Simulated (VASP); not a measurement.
A run of VASP 6.6.1 is set up as follows.

File INCAR:

```
  PREC = Accurate
  ENCUT = 600
  EDIFF = 1E-6
  ISMEAR = 0
  SIGMA = 0.01
  LREAL = F
  LASPH = T
  NELM = 120
  ALGO = Normal
  ISIF = 2
  LWAVE = F
  LCHARG = F
  GGA = PE
  NBANDS = 106
  GGA_COMPAT = F
```

KPOINTS

```
regular mesh
0
Gamma
  1 1 1
```

POSCAR

```
HfO2
1.0
   -3.6047748026      3.6047748026      5.2647067884
    3.6047748026     -3.6047748026      5.2647067884
    3.6047748026      3.6047748026     -5.2647067884
Hf O
8 16
Direct
    0.0000000000      0.0000000000      0.5000000000
    0.0000000000      0.5000000000      0.0000000000
    0.5000000000      0.0000000000      0.0000000000
    0.5000000000      0.5000000000      0.5000000000
    0.0000000000      0.0000000000      0.0000000000
    0.0000000000      0.5000000000      0.5000000000
    0.5000000000      0.0000000000      0.5000000000
    0.5000000000      0.5000000000      0.0000000000
    0.0966273743      0.3466273743      0.7500000000
    0.0966273743      0.8466273743      0.2500000000
    0.5966273743      0.3466273743      0.2500000000
    0.5966273743      0.8466273743      0.7500000000
    0.4033726257      0.1533726257      0.7500000000
    0.4033726257      0.6533726257      0.2500000000
    0.9033726257      0.1533726257      0.2500000000
    0.9033726257      0.6533726257      0.7500000000
    0.1533726257      0.4033726257      0.2500000000
    0.1533726257      0.9033726257      0.7500000000
    0.6533726257      0.4033726257      0.7500000000
    0.6533726257      0.9033726257      0.2500000000
    0.3466273743      0.0966273743      0.2500000000
    0.3466273743      0.5966273743      0.7500000000
    0.8466273743      0.0966273743      0.7500000000
    0.8466273743      0.5966273743      0.2500000000
```

Potentials or basis: VASP PAW PBE potentials, release 64 (Hf_pv, O).

Launch:

```sh
$ cat potpaw_PBE.64/Hf_pv/POTCAR potpaw_PBE.64/O/POTCAR > POTCAR
$ mpirun -np 1 vasp_gam > vasp.out
```

Predict the largest force.

0.341 eV/Å.

What does it give for the pressure?

-1.1 GPa.

Forces on the atoms (eV/Å):
```
Hf   0.000  0.000  0.000
Hf   0.000  0.000  0.000
Hf   0.000  0.000  0.000
Hf   0.000  0.000  0.000
Hf   0.000  0.000  0.000
Hf   0.000  0.000  0.000
Hf   0.000  0.000  0.000
Hf   0.000  0.000  0.000
O    0.000  0.000 -0.341
O    0.000  0.000 -0.341
O    0.000  0.000 -0.341
O    0.000  0.000 -0.341
O    0.000  0.000  0.341
O    0.000  0.000  0.341
O    0.000  0.000  0.341
O    0.000  0.000  0.341
O    0.000  0.000  0.341
O    0.000  0.000  0.341
O    0.000  0.000  0.341
O    0.000  0.000  0.341
O    0.000  0.000 -0.341
O    0.000  0.000 -0.341
O    0.000  0.000 -0.341
O    0.000  0.000 -0.341
```

Caveat: the k points lie up to 1.06 Å⁻¹ apart, too coarse for converged energies, forces and pressures.

The PBE single point behind this (24 atoms in its input) took 60 s of wall time on one MPI rank of Intel Xeon (Emerald Rapids). The host was shared with other jobs.
